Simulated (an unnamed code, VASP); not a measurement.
# AgBr in VASP and in the unnamed code

```
Ag Br
1.0
     0.00000    2.88605    2.91491
     2.88605    0.00000    2.91491
     2.88605    2.88605    0.00000
Ag Br
1 1
Direct
  0.50000 0.50000 0.50000
  0.00000 0.00000 0.00000
```

Change from the starting cell: zz strain of +1 %.

Alike in both runs: task single point; functional LDA; k mesh 7 × 7 × 7; occupations fermi-dirac, width 0.03 eV; no spin polarisation.

|  | VASP | unnamed code |
| --- | --- | --- |
| version | VASP 6.6.1 | unnamed code |
| potentials or method | VASP PAW LDA potentials, release 64 (Ag, Br), cutoff 500 eV | all-electron LAPW, scalar-relativistic |

VASP gave:

- pressure (GPa): -5.1
- traceless stress, the component that is largest in VASP (GPa): -0.08

Q: What did the unnamed code give for the same quantities?

A: Pressure (GPa): -5.2; traceless stress, the component that is largest in VASP (GPa): -0.07.

LDA's correlation is that of Perdew and Zunger in VASP and of Perdew and Wang (1992) in the unnamed code. The unnamed code ran all-electron here, and VASP with PAW potentials.

Cost of the runs:

- unnamed code: 11 s of wall time on 1 thread of an Arm Neoverse V2, started by `dft run input.yaml --threads 1 --pin off --max-ram 3072MiB --backend cpu --events-out ev --progress --plain --runs-dir out`.

Each run was timed once on a shared host, so it is rough. A time includes anything else that the run computed. The unnamed code was a development build. These times show the scale of the cost.
